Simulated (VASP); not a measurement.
The system is MgS.

```xyz
2
Lattice="0.0000 2.8331 2.8331 2.8331 0.0000 2.8331 2.8331 2.8331 0.0000" Properties=species:S:1:pos:R:3 pbc="T T T"
S     1.4166    1.4166    1.4166
Mg    0.0000    0.0000    0.0000
```

Base run:

* Program: VASP 6.6.1
* Functional: HSE06
* Potentials or basis: VASP PAW PBE potentials, release 64 (S, Mg)
* Cutoff: 520 eV
* k mesh: 6 × 6 × 6
* Occupations: gaussian, width 0.01 eV
* Spin: no spin polarisation

Its results: band gap on the k mesh 4.50 eV; pressure -0.3 GPa.

Question: The run is repeated on the same cell with these changes: functional from HSE06 to PBEsol; cutoff from 520 eV to 600 eV. What comes out?

Answer: Band gap on the k mesh 3.28 eV; pressure -0.5 GPa.

Caveats: the PAW data sets were made with another functional, which shifts forces and pressure a little.

A k mesh can miss the band edges.

Wall-clock times with 2 atoms in the input: PBEsol single point, 7.7 s; HSE06 single point, 8.6 min. They ran on one MPI rank of Intel Xeon (Emerald Rapids). The times give a sense of scale, and aren't a controlled comparison. The hosts were shared with other jobs.
